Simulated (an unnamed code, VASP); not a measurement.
**One calculation of GaSb, two programs**

```
CELL_PARAMETERS angstrom
-2.75343 2.75343 1.59071
2.75343 -2.75343 1.59071
2.75343 2.75343 -1.59071
ATOMIC_POSITIONS crystal
Sb 0.00000 0.00000 0.00000
Ga 0.75000 0.25000 0.50000
```

Alike in both runs: task single point; functional PBE0; k mesh 4 × 4 × 4; occupations fermi-dirac, width 0.05 eV; non-collinear spin, spin-orbit coupling.

```csv
,VASP,unnamed code
version,VASP 6.6.1,unnamed code
potentials or method,"VASP PAW PBE potentials, release 64 (Sb, Ga_d)",unnamed-code PAW
plane-wave cutoff (eV),520,420
valence electrons in the cell,18,28
```

The unnamed code gave:

* pressure (GPa): -3.1
* traceless stress, the component that is largest in VASP (GPa): 6.69

Problem. Estimate VASP's values.

Solution. Pressure (GPa): -3.8; traceless stress, the component that is largest in VASP (GPa): 6.80.

VASP's potentials hold 18 valence electrons a cell and the unnamed code's 28, so a difference there can come from the potentials and not from the codes.

The k mesh is coarse, so the values compare programs but aren't converged.

Time and hardware:

|  | VASP | unnamed code |
| --- | --- | --- |
| wall time | not given | 66 s |
| run on | 4 cores (one MPI rank each) | 2 threads |
| processor | virtual AMD Turin | AMD EPYC 7R13 (Zen 3) |
| GPUs | none | 1 NVIDIA H100 GPU |
| launch command | `mpirun -np 4 vasp_ncl > vasp.out` | not recorded |

Each run was timed once on a shared host, so it is rough. A time includes anything else that the run computed. The unnamed code was a development build. These times show the scale of the cost.
